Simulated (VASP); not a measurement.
# Mo5S8 in VASP: notebook

The runs below take Mo5S8 through single point, with PBEsol.

Program: VASP 6.6.1. These are calculated values, not measurements. Logs are shortened: lines on timing, memory, paths and dates and some standing lists are left out, and cuts for length are marked.

## Step 1: The cell of the first run

The cell holds a slab with vacuum, 13 atoms: a = 6.360 Å, b = 6.360 Å, c = 14.150 Å, α = 90.00°, β = 90.00°, γ = 120.00°.

## Step 2: Single point, PBEsol

INCAR

```
SYSTEM = Mo5S8
ALGO = Normal ; EDIFF = 1E-6
ENCUT = 400 ; GGA = PS
GGA_COMPAT = .False. ; ISIF = 2
ISMEAR = 0 ; LASPH = .True.
LCHARG = .True. ; LELF = .True.
LREAL = .False. ; LVHAR = .True.
LWAVE = .False. ; NBANDS = 71
NELM = 120 ; NELMDL = -8
PREC = Accurate ; SIGMA = 0.05
```

KPOINTS

```
k-points
0
Gamma
  2 2 1
  0 0 0
```

POSCAR

```
Mo5S8
1.0
    6.3600000000      0.0000000000      0.0000000000
   -3.1800000000      5.5079220000      0.0000000000
    0.0000000000      0.0000000000     14.1500000000
Mo S
5 8
Direct
   -0.0060448161     -0.0360437203      0.1828826855
    0.0168860365      0.4982670415      0.1874361837
    0.5171606010      0.0102007617      0.1843778799
    0.5050886081      0.4981728136      0.1875164664
    0.5572302382      1.0917963254      0.3821767491
    0.3176380783      0.1660720686      0.2961172438
    0.3350061385      0.1578072456      0.0778237456
    0.3591926224      0.6948673202      0.3023872085
    0.3467376467      0.6694174318      0.0793392933
    0.8703130130      0.1655030699      0.2955288339
    0.8471725159      0.1577771072      0.0776862191
    0.8307020333      0.6376691609      0.3008615548
    0.8310363132      0.6382172805      0.0748413428
```

Potentials or basis: VASP PAW PBE potentials, release 64 (Mo_sv, S).

Started as:

```console
$ cat potpaw_PBE.64/Mo_sv/POTCAR potpaw_PBE.64/S/POTCAR > POTCAR
$ mpirun -np 1 vasp_std > vasp.out
```

OUTCAR:

```text
SYSTEM = Mo5S8
   EDIFF = 1E-6
   ENCUT = 400
   GGA = PS
   ISIF = 2
   ISMEAR = 0
   LASPH = .True.
   LREAL = .False.
   NELM = 120
   NELMDL = -8
   PREC = Accurate

 ion  position               nearest neighbor table
   1  0.994  0.964  0.183-  13 2.36  11 2.40   7 2.40  10 2.41   6 2.41  12 2.45   2 3.04   4 3.04
                             3 3.19   3 3.19   4 3.33   2 3.33
   2  0.017  0.498  0.187-   9 2.38  10 2.39  13 2.40  12 2.41  11 2.43   8 2.50   1 3.04   4 3.11
                             3 3.14   3 3.22   4 3.25   1 3.33
   3  0.517  0.010  0.184-   7 2.36  11 2.37   9 2.39   8 2.41  10 2.51   6 2.52   5 2.83   2 3.14
                             4 3.14   1 3.19   1 3.19   4 3.22   2 3.22
   4  0.505  0.498  0.188-   9 2.37   6 2.39  13 2.41  12 2.41   7 2.43   8 2.50   1 3.04   2 3.11
                             3 3.14   3 3.22   2 3.25   1 3.33
   5  0.557  0.092  0.382-   6 2.18  10 2.18   8 2.46   3 2.83
   6  0.318  0.166  0.296-   5 2.18   4 2.39   1 2.41   3 2.52
   7  0.335  0.158  0.078-   3 2.36   1 2.40   4 2.43
   8  0.359  0.695  0.302-   3 2.41   5 2.46   2 2.50   4 2.50
   9  0.347  0.669  0.079-   4 2.37   2 2.38   3 2.39
  10  0.870  0.166  0.296-   5 2.18   2 2.39   1 2.41   3 2.51
  11  0.847  0.158  0.078-   3 2.37   1 2.40   2 2.43
  12  0.831  0.638  0.301-   4 2.41   2 2.41   1 2.45
  13  0.831  0.638  0.075-   1 2.36   2 2.40   4 2.41

  LATTYP: Found a hexagonal cell.
 ALAT       =     6.3600000000
 C/A-ratio  =     2.2248427673

  Lattice vectors:

 A1 = (   6.3600000000,   0.0000000000,   0.0000000000)
 A2 = (  -3.1800000000,   5.5079220000,   0.0000000000)
 A3 = (   0.0000000000,   0.0000000000,  14.1500000000)

Analysis of symmetry for initial positions (statically):
=====================================================================
 Subroutine PRICEL returns:
 Original cell was already a primitive cell.

 Routine SETGRP: Setting up the symmetry group for a
 hexagonal supercell.

 Subroutine GETGRP returns: Found  1 space group operations
 (whereof  1 operations were pure point group operations)
 out of a pool of 24 trial point group operations.

The static configuration has the point symmetry C_1 .

Analysis of symmetry for dynamics (positions and initial velocities):
=====================================================================
 Subroutine PRICEL returns:
 Original cell was already a primitive cell.

[... 120 lines left out ...]
   NUPDOWN=      -1.0000    fix difference up-down
   EMIN   =  10.00;   EMAX   =-10.00  energy-range for DOS
   EFERMI =   0.00;   METHOD = LEGACY
   ISMEAR =     0;   SIGMA  =   0.05  broadening in eV -4-tet -1-fermi 0-gaus
   EFERMI_NEDOS =   21; number of points for ismear=-14 and -15
   IALGO  =     38    algorithm
   IMIX   =      4    mixing-type and parameters
     AMIX     =   0.40;   BMIX     =  1.00
     AMIX_MAG =   1.60;   BMIX_MAG =  1.00
  volume/ion in A,a.u.               =      38.13       257.31
  Fermi-wavevector in a.u.,A,eV,Ry     =   1.014616  1.917346 14.006459  1.029446
  Thomas-Fermi vector in A             =   2.147854
   LORBIT       =      0    0 simple, 1 ext, 2 COOP (PROOUT), +10 PAW based schemes
   GGA     = PS    functional components
   LHFCALC =     F    Hartree Fock is set to
   AEXX    =    0.0000 exact exchange contribution
   IVDW    =     0    specifies the selected vdW correction
   LEPSILON=     F    determine dielectric tensor
   LRPA    =     F    only Hartree local field effects (RPA)
 non-spin polarized calculation
 Gauss-broadening in eV      SIGMA  =   0.05
  energy-cutoff  :      400.00
  volume of cell :      495.68
 maximum number of plane-waves:      9029
 NGX is ok and might be reduce to    42
   NGX = 21   NGY = 21   NGZ = 47

 number of electron     117.9999999 magnetization

 Free energy of the ion-electron system (eV)
  ---------------------------------------------------
  ext. energy  EPLUGINS =         0.00000000
  ---------------------------------------------------
  free energy    TOTEN  =       -99.93855439 eV

  energy without entropy =      -99.92781736  energy(sigma->0) =      -99.93318587

 E-fermi :   1.7482     XC(G=0):  -5.9044

 val. band max:        1.6899047930   @ k =   0.5000   0.5000   0.0000
 cond. band min:       1.8042402410   @ k =   0.0000   0.5000   0.0000
 fundamental gap:      0.1143354480
 Fermi energy:         1.7481619197

 k-point     1 :       0.0000    0.0000    0.0000
  band No.  band energies     occupation
      1     -59.9531      2.00000
      2     -59.9232      2.00000
      3     -59.9146      2.00000
      4     -59.8337      2.00000
      5     -58.9210      2.00000
      6     -34.3189      2.00000
[... 285 lines left out ...]
     70       3.6067      0.00000
     71       3.7039      0.00000

------------------------ aborting loop because EDIFF is reached ----------------------------------------

  FORCE on cell =-STRESS in cart. coord.  units (eV):
  Direction    XX          YY          ZZ          XY          YZ          ZX
  --------------------------------------------------------------------------------------
  -------------------------------------------------------------------------------------
  Total        0.5645496     -6.1753311     -0.0034682      0.0060384     -3.7813378      0.1068570
  in kB        1.8247836    -19.9604115     -0.0112101      0.0195177    -12.2223500      0.3453921
  external PRESSURE =      -6.0489460 kB  Pullay stress =       0.0000000 kB

 VOLUME and BASIS-vectors are now :
 -----------------------------------------------------------------------------
  energy-cutoff  :      400.00
  volume of cell :      495.68
      direct lattice vectors                 reciprocal lattice vectors
     6.360000000  0.000000000  0.000000000     0.157232704  0.090778337  0.000000000
    -3.180000000  5.507922000  0.000000000     0.000000000  0.181556674  0.000000000
     0.000000000  0.000000000 14.150000000     0.000000000  0.000000000  0.070671378

 POSITION                                       TOTAL-FORCE (eV/Angst)
 -----------------------------------------------------------------------------------
      3.25617      5.30940      2.58779        -0.004725      0.135481     -0.028986
     -1.47709      2.74442      2.65222        -0.047449      0.118221     -0.007507
      3.25670      0.05618      2.60895        -0.013379      0.085900     -0.072124
      1.62817      2.74390      2.65336         0.045449      0.118514     -0.011604
      3.25207      0.50561      5.40780         0.012140     -1.421030      0.172938
      1.49207      0.91471      4.19006         0.073296      0.076601      0.088666
      1.62881      0.86919      1.10121         0.015530      0.099027     -0.040480
      0.07479      3.82728      4.27878        -0.002751      0.222501      0.104033
      0.07650      3.68710      1.12265        -0.000841      0.095084      0.000588
      5.00889      0.91158      4.18173        -0.043252      0.086558      0.112784
      4.88629      0.86902      1.09926        -0.033137      0.097854     -0.030969
      3.25548      3.51223      4.25719         0.000246      0.137713     -0.282993
      3.25586      3.51525      1.05901        -0.001125      0.147578     -0.004349
 -----------------------------------------------------------------------------------
    total drift:                                0.000042     -0.000772      0.000901

  FREE ENERGIE OF THE ION-ELECTRON SYSTEM (eV)
  ---------------------------------------------------
  free  energy   TOTEN  =       -99.9385543858 eV

  energy  without entropy=      -99.9278173556  energy(sigma->0) =      -99.93318587
```

It took 9.5 min on 1 thread of Intel Xeon 8259CL, shared host; peak memory 0.45 GiB.

Results:

| Quantity | Value |
| --- | --- |
| Free energy | -99.9386 eV |
| Largest force | 1.432 eV/Å |
| Band gap on the k mesh | zero (bands 59 and 60 overlap by 0.15 eV) |

Forces in eV/Å, atoms in the order of the input:
```
Mo  -0.005  0.135 -0.029
Mo  -0.047  0.118 -0.008
Mo  -0.013  0.086 -0.072
Mo   0.045  0.119 -0.012
Mo   0.012 -1.421  0.173
S    0.073  0.077  0.089
S    0.016  0.099 -0.040
S   -0.003  0.223  0.104
S   -0.001  0.095  0.001
S   -0.043  0.087  0.113
S   -0.033  0.098 -0.031
S    0.000  0.138 -0.283
S   -0.001  0.148 -0.004
```

Levels at points of the mesh, in eV from the Fermi level:
```
           k point  band 57  band 58  band 59  band 60  band 61  band 62
(0.00, 0.00, 0.00)    -0.64    -0.08     0.09     0.11     0.41     1.07
(0.50, 0.00, 0.00)    -0.76    -0.31    -0.06     0.06     0.30     0.90
(0.00, 0.50, 0.00)    -0.53    -0.50    -0.24    -0.07     0.06     0.92
(0.50, 0.50, 0.00)    -0.76    -0.31    -0.06     0.06     0.30     0.90
```

Caveat: the k points lie up to 0.57 Å⁻¹ apart; there is no dipole correction, which matters where the two faces differ; the PAW data sets were made with another functional, which shifts forces and pressure a little.

## Step 3: Single point, PBEsol

INCAR

```
SYSTEM = Mo5S8
PREC = Accurate ; ENCUT = 400
EDIFF = 1E-6 ; ISMEAR = 0
SIGMA = 0.05 ; LREAL = .FALSE.
LASPH = .TRUE. ; NELM = 120
ALGO = Normal ; ISIF = 2
LWAVE = .FALSE. ; LCHARG = .FALSE.
GGA = PS ; NBANDS = 71
GGA_COMPAT = .FALSE. ; NELMDL = -8
```

KPOINTS

```
regular mesh
0
G
  2 2 1
  0 0 0
```

POSCAR

```
Mo5S8
1.0
    6.3600000000      0.0000000000      0.0000000000
   -3.1800000000      5.5079220000      0.0000000000
    0.0000000000      0.0000000000     14.1500000000
Mo S
5 8
Direct
   -0.0059161861     -0.0429219949      0.1830922261
    0.0212643357      0.4949903067      0.1872093286
    0.5211132570      0.0097463254      0.1867163251
    0.5039771656      0.4948684822      0.1874341343
    0.6243172966      1.2213858511      0.3765570318
    0.3147762286      0.1661134635      0.2938862898
    0.3359440026      0.1553093889      0.0789002120
    0.3554552958      0.6805414093      0.2996110954
    0.3491678262      0.6677249605      0.0790786572
    0.8769787616      0.1646889698      0.2924915901
    0.8515030836      0.1553850980      0.0784529329
    0.8316316494      0.6331950598      0.3106099647
    0.8312396001      0.6320298290      0.0749354064
```

Potentials or basis: VASP PAW PBE potentials, release 64 (Mo_sv, S).

Started as:

```console
$ cat potpaw_PBE.64/Mo_sv/POTCAR potpaw_PBE.64/S/POTCAR > POTCAR
$ mpirun -np 1 vasp_std > vasp.out
```

OUTCAR:

```text
SYSTEM = Mo5S8
   PREC = Accurate
   ENCUT = 400
   EDIFF = 1E-6
   ISMEAR = 0
   LREAL = .FALSE.
   LASPH = .TRUE.
   NELM = 120
   ISIF = 2
   GGA = PS
   NELMDL = -8

 ion  position               nearest neighbor table
   1  0.994  0.957  0.183-  13 2.36   6 2.38  10 2.38  11 2.40   7 2.40  12 2.54   2 3.03   4 3.03
                             3 3.19   3 3.20   4 3.34   2 3.34
   2  0.021  0.495  0.187-  10 2.36   9 2.37  13 2.41  11 2.42   8 2.44  12 2.52   1 3.03   4 3.07
                             3 3.13   3 3.23   4 3.29   1 3.34   5 3.49
   3  0.521  0.010  0.187-   7 2.38  11 2.38   8 2.42   9 2.42  10 2.47   6 2.51   5 2.93   2 3.13
                             4 3.14   1 3.19   1 3.20   4 3.22   2 3.23
   4  0.504  0.495  0.187-   6 2.36   9 2.37  13 2.41   7 2.42   8 2.43  12 2.51   1 3.03   2 3.07
                             3 3.14   3 3.22   2 3.29   1 3.34   5 3.48
   5  0.624  0.221  0.377-   6 2.16  10 2.17  12 2.45   3 2.93   4 3.48   2 3.49
   6  0.315  0.166  0.294-   5 2.16   4 2.36   1 2.38   3 2.51  10 2.78
   7  0.336  0.155  0.079-   3 2.38   1 2.40   4 2.42
   8  0.355  0.681  0.300-   3 2.42   4 2.43   2 2.44
   9  0.349  0.668  0.079-   2 2.37   4 2.37   3 2.42
  10  0.877  0.165  0.292-   5 2.17   2 2.36   1 2.38   3 2.47   6 2.78
  11  0.852  0.155  0.078-   3 2.38   1 2.40   2 2.42
  12  0.832  0.633  0.311-   5 2.45   4 2.51   2 2.52   1 2.54
  13  0.831  0.632  0.075-   1 2.36   2 2.41   4 2.41

  LATTYP: Found a hexagonal cell.
 ALAT       =     6.3600000000
 C/A-ratio  =     2.2248427673

  Lattice vectors:

 A1 = (   6.3600000000,   0.0000000000,   0.0000000000)
 A2 = (  -3.1800000000,   5.5079220000,   0.0000000000)
 A3 = (   0.0000000000,   0.0000000000,  14.1500000000)

Analysis of symmetry for initial positions (statically):
=====================================================================
 Subroutine PRICEL returns:
 Original cell was already a primitive cell.

 Routine SETGRP: Setting up the symmetry group for a
 hexagonal supercell.

[... 152 lines left out ...]
  energy-cutoff  :      400.00
  volume of cell :      495.68
 maximum number of plane-waves:      9029
 NGX is ok and might be reduce to    42
   NGX = 21   NGY = 21   NGZ = 47

 number of electron     117.9999995 magnetization

 Free energy of the ion-electron system (eV)
  ---------------------------------------------------
  ext. energy  EPLUGINS =         0.00000000
  ---------------------------------------------------
  free energy    TOTEN  =       -99.32643597 eV

  energy without entropy =      -99.32131782  energy(sigma->0) =      -99.32387690

 E-fermi :   1.7022     XC(G=0):  -5.9108

 val. band max:        1.6485010962   @ k =   0.0000   0.5000   0.0000
 cond. band min:       1.7643716333   @ k =   0.5000  -0.0000   0.0000
 fundamental gap:      0.1158705372
 Fermi energy:         1.7022349289

 k-point     1 :       0.0000    0.0000    0.0000
  band No.  band energies     occupation
      1     -60.0195      2.00000
      2     -59.9584      2.00000
      3     -59.9367      2.00000
      4     -59.9194      2.00000
      5     -59.1156      2.00000
      6     -34.4328      2.00000
[... 285 lines left out ...]
     70       3.6235      0.00000
     71       3.6988      0.00000

------------------------ aborting loop because EDIFF is reached ----------------------------------------

  FORCE on cell =-STRESS in cart. coord.  units (eV):
  Direction    XX          YY          ZZ          XY          YZ          ZX
  --------------------------------------------------------------------------------------
  -------------------------------------------------------------------------------------
  Total        3.6414026     -5.4234000     -0.3968684      0.0246465      0.0153265     -0.0116883
  in kB       11.7700401    -17.5299582     -1.2827906      0.0796643      0.0495397     -0.0377799
  external PRESSURE =      -2.3475696 kB  Pullay stress =       0.0000000 kB

 VOLUME and BASIS-vectors are now :
 -----------------------------------------------------------------------------
  energy-cutoff  :      400.00
  volume of cell :      495.68
      direct lattice vectors                 reciprocal lattice vectors
     6.360000000  0.000000000  0.000000000     0.157232704  0.090778337  0.000000000
    -3.180000000  5.507922000  0.000000000     0.000000000  0.181556674  0.000000000
     0.000000000  0.000000000 14.150000000     0.000000000  0.000000000  0.070671378

 POSITION                                       TOTAL-FORCE (eV/Angst)
 -----------------------------------------------------------------------------------
      3.27887      5.27151      2.59075         0.001941     -0.016595     -0.023495
     -1.43883      2.72637      2.64901        -0.004686      0.004766     -0.010190
      3.28329      0.05368      2.64204         0.002185      0.005286     -0.008491
      1.63161      2.72570      2.65219         0.004998      0.004560     -0.010192
      3.26665      1.21938      5.32828        -0.002979     -0.008397      0.026867
      1.47374      0.91494      4.15849        -0.005779      0.003541      0.018655
      1.64272      0.85543      1.11644         0.001575     -0.002596     -0.007309
      0.09657      3.74837      4.23950         0.000272      0.000490      0.013474
      0.09734      3.67778      1.11896        -0.000712     -0.002824     -0.006396
      5.05387      0.90709      4.13876         0.003366      0.002898      0.011861
      4.92144      0.85585      1.11011        -0.001148     -0.002542     -0.007636
      3.27562      3.48759      4.39513         0.000772      0.008207      0.013398
      3.27683      3.48117      1.06034         0.000196      0.003206     -0.010546
 -----------------------------------------------------------------------------------
    total drift:                                0.000141      0.000088      0.001497

  FREE ENERGIE OF THE ION-ELECTRON SYSTEM (eV)
  ---------------------------------------------------
  free  energy   TOTEN  =       -99.3264359721 eV

  energy  without entropy=      -99.3213178211  energy(sigma->0) =      -99.32387690
```

OSZICAR:

```text
N       E                     dE             d eps       ncg     rms          rms(c)
DAV:   1     0.868223105890E+03    0.86822E+03   -0.58007E+04   744   0.117E+03
DAV:   2    -0.410132178174E+02   -0.90924E+03   -0.88854E+03   728   0.318E+02
DAV:   3    -0.103157676117E+03   -0.62144E+02   -0.61015E+02   672   0.748E+01
[... 21 lines left out ...]
DAV:  25    -0.993263756355E+02   -0.61548E-04   -0.81643E-06   560   0.757E-03    0.412E-03
DAV:  26    -0.993264118007E+02   -0.36165E-04   -0.23680E-06   456   0.300E-03    0.338E-03
DAV:  27    -0.993264317328E+02   -0.19932E-04   -0.30351E-06   472   0.234E-03    0.179E-03
DAV:  28    -0.993264354518E+02   -0.37190E-05   -0.75399E-07   448   0.125E-03    0.794E-04
DAV:  29    -0.993264359721E+02   -0.52028E-06   -0.89789E-08   384   0.724E-04
   1 F= -.99326436E+02 E0= -.99323877E+02  d E =-.511815E-02
```

stdout:

```text
POSCAR found type information on POSCAR MoS
 POSCAR found :  2 types and      13 ions
 scaLAPACK will be used
 -----------------------------------------------------------------------------
|                                                                             |
|                                                                             |
|     You enforced a specific xc type in the INCAR file but a different       |
|     I HOPE YOU KNOW WHAT YOU ARE DOING!                                     |
|                                                                             |
 -----------------------------------------------------------------------------

 LDA part: xc-table for (Slater+PW92), standard interpolation
 POSCAR, INCAR and KPOINTS ok, starting setup
 FFT: planning ... GRIDC
 FFT: planning ... GRID_SOFT
 FFT: planning ... GRID
 WAVECAR not read
 entering main loop
```

Run time: 7.9 min. Hardware: 1 thread of Intel Xeon 8259CL, shared host; peak memory 0.44 GiB.

What came out:

* Free energy: -99.3264 eV
* Largest force: 0.029 eV/Å
* Band gap on the k mesh: 0.12 eV (least direct gap 0.17 eV)

Forces in eV/Å, atoms in the order of the input:
```
Mo   0.002 -0.017 -0.023
Mo  -0.005  0.005 -0.010
Mo   0.002  0.005 -0.008
Mo   0.005  0.005 -0.010
Mo  -0.003 -0.008  0.027
S   -0.006  0.004  0.019
S    0.002 -0.003 -0.007
S    0.000  0.000  0.013
S   -0.001 -0.003 -0.006
S    0.003  0.003  0.012
S   -0.001 -0.003 -0.008
S    0.001  0.008  0.013
S    0.000  0.003 -0.011
```

Caveat: the k points lie up to 0.57 Å⁻¹ apart; there is no dipole correction, which matters where the two faces differ; the PAW data sets were made with another functional, which shifts forces and pressure a little.

The gap in the log of VASP goes by the Fermi energy; the results here count the filled bands.